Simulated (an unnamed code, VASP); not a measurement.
## OsRuC4N4: VASP beside the unnamed code

```
Ru Os C N
1.0
     5.77434    0.00000    0.00000
     0.00000    5.77434    0.00000
     0.00000    0.00000    5.77434
Ru Os C N
1 1 4 4
Direct
  0.50000 0.50000 0.50000
  0.00000 0.00000 0.00000
  0.19020 0.19020 0.19020
  0.19020 0.80980 0.80980
  0.80980 0.19020 0.80980
  0.80980 0.80980 0.19020
  0.31088 0.31088 0.31088
  0.31088 0.68912 0.68912
  0.68912 0.31088 0.68912
  0.68912 0.68912 0.31088
```

Alike in both runs: functional PBE; k mesh 4 × 4 × 4; occupations gaussian, width 0.1 eV; collinear spin.

The unnamed code relaxed the structure, and its values are those at the end. VASP's run is a single point on that final structure, the one shown.

```csv
,VASP,unnamed code
version,VASP 6.6.1,unnamed code
potentials or method,"VASP PAW PBE potentials, release 64 (Ru_pv, Os, C, N)","scalar-relativistic, plane waves, PAW"
plane-wave cutoff (eV),520,420
valence electrons in the cell,58,68
```

|  | VASP | unnamed code | unnamed code less VASP |
| --- | --- | --- | --- |
| gap on the k mesh at the Fermi level (eV) | none | none | - |
| pressure (GPa) | 0.3 | -0.2 | -0.42 |
| rms of the force components (eV/Å) | 0.085 | 0.013 | -0.0719 |
| net moment per atom (μB) | 0.00 | 0.00 | 0.000 |

A gap of «none» marks a metal or a gap that the smearing closes. VASP's potentials hold 58 valence electrons a cell and the unnamed code's 68, so a difference there can come from the potentials and not from the codes. The unnamed code's warnings: seeded moment not kept.

Spin-orbit coupling is off throughout. Noted on VASP's run: the standard files for N, O and F lose accuracy on very short bonds.

Cost of the runs:

|  | VASP | unnamed code |
| --- | --- | --- |
| wall time | not given | 57 s |
| run on | 1 core | 1 thread |
| processor | Intel Xeon Platinum 8259CL (Skylake/Cascade Lake) | Intel Xeon 6975P-C (Granite Rapids) |
| launch command | `mpirun -np 1 vasp_std > vasp.out` | `dft run input.yaml --threads 1 --pin off --max-ram 2560MiB --backend cpu --events-out ev --progress --plain --runs-dir out` |

Each run was timed once on a shared host, so it is rough. The unnamed code's time covers its whole relaxation, of 5 steps. The unnamed code was a development build. These times show the scale of the cost.
